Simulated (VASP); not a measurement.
A run of VASP 6.6.1 is set up as follows.

The input INCAR:

```
ALGO = Normal
DIPOL = 0.5 0.5 0.500
EDIFF = 1E-6
ENCUT = 520
GGA = PE
GGA_COMPAT = False
IDIPOL = 3
ISIF = 2
ISMEAR = 0
IVDW = 12
LASPH = True
LCHARG = False
LDIPOL = True
LREAL = False
LWAVE = False
NBANDS = 16
NELM = 120
NELMDL = -8
PREC = Accurate
SIGMA = 0.02
```

Contents of KPOINTS:

```
k-points
0
Gamma
  12 12 1
```

POSCAR

```
GaN
1.0
    3.3370000000      0.0000000000      0.0000000000
   -1.6685000000      2.8899267724      0.0000000000
    0.0000000000      0.0000000000     28.0000000000
Ga N
1 1
Direct
    0.3333333333      0.6666666667      0.5127500000
    0.6666666667      0.3333333333      0.4872500000
```

Potentials or basis: VASP PAW PBE potentials, release 64 (Ga_d, N).

Run with:

```console
$ cat potpaw_PBE.64/Ga_d/POTCAR potpaw_PBE.64/N/POTCAR > POTCAR
$ mpirun -np 1 vasp_std > vasp.out
```

(1) Estimate the dispersion energy per atom.

(2) What does it give for the largest force?

(3) Estimate the band gap on the k mesh.

Answers

(1) -0.080 eV.

(2) 3.384 eV/Å.

(3) 1.19 eV.

The PBE+D3(BJ) single point behind this (2 atoms in its input) took 3.2 min (wall time) on one MPI rank of Intel Xeon 8481C. The host was shared with other jobs, which can slow a run.
